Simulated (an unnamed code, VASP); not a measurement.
## One calculation of Fe, two programs

File INCAR:

```
SYSTEM = Fe
PREC = Accurate ; ENCUT = 690
EDIFF = 1E-6 ; ISMEAR = -1
SIGMA = 0.05 ; LREAL = .False.
LASPH = .True. ; NELM = 200
ALGO = Normal ; ISIF = 2
LWAVE = .False. ; LCHARG = .True.
ISPIN = 2 ; MAGMOM = 1.5 1.5
LORBIT = 11 ; NUPDOWN = 3.0
LMAXMIX = 4 ; GGA = PE
LELF = .True. ; LVHAR = .True.
NBANDS = 27 ; GGA_COMPAT = .False.
```

The input KPOINTS:

```
regular mesh
0
Gamma
  10 10 6
  0 0 0
```

The input POSCAR:

```
Fe
1.0
    2.4341575853      0.0000000000      0.0000000000
   -1.2170787927      2.1080423057      0.0000000000
    0.0000000000      0.0000000000      3.8419344700
Fe
2
Direct
    0.6666666667      0.3333333333      0.7500000000
    0.3333333333      0.6666666667      0.2500000000
```

The input input.yaml:

```yaml
crystal:
  lattice:
    - [2.4341575853, 0.0, 0.0]
    - [-1.2170787927, 2.1080423057, 0.0]
    - [0.0, 0.0, 3.84193447]
  atoms:
    - { symbol: Fe, position: [0.6666666667, 0.3333333333, 0.75], spin: 1.5 }
    - { symbol: Fe, position: [0.3333333333, 0.6666666667, 0.25], spin: 1.5 }
hamiltonian:
  xc: pbe
  pseudopotentials: { kind: paw }
magnetization:
  spin_polarized: true
  initial_magnetization: 3.0
  spin_locking: { lock_magnetization: hard }
kpoints:
  mp_grid: { grid: [10, 10, 6] }
scf:
  occupations: { method: fermi_dirac, width: 0.05 }
  lower_state_search: "off"
output:
  forces: true
  stress: true
  eigenvalues: true
```

Alike in both runs: task single point; functional PBE; k mesh 10 × 10 × 6; occupations fermi-dirac, width 0.05 eV; collinear spin; fixed moment 3 μB.

|  | VASP | unnamed code |
| --- | --- | --- |
| version | VASP 6.6.1 | unnamed code |
| potentials or method | VASP PAW PBE potentials, release 64 (Fe_sv) | unnamed-code PAW |
| plane-wave cutoff (eV) | 690 | 420 |
| valence electrons in the cell | 32 | 32 |

|  | VASP | unnamed code | unnamed code less VASP |
| --- | --- | --- | --- |
| net moment per atom (μB) | 1.50 | 1.50 | 0.000 |
| size of the moment on the site where the two differ most (μB) | 1.47 | 1.49 | +0.026 |

Site moments also hang on the region over which each program counts them. With one functional, cell and mesh, what is left measures potentials, basis and numerics.

How long it took:

|  | VASP | unnamed code |
| --- | --- | --- |
| wall time | not given | 1.9 s |
| run on | 1 core | 2 threads |
| processor | Intel Xeon 6975P-C (Granite Rapids) | Arm Neoverse V2 |
| launch command | `mpirun -np 1 vasp_std > vasp.out` | `dft run input.yaml --threads 2 --pin off --max-ram 5632MiB --backend cpu --events-out ev --progress --plain --runs-dir out` |

Each run was timed once on a shared host, so it is rough. A run may also have computed things that aren't shown. The unnamed code was a development build. These times show the scale of the cost.
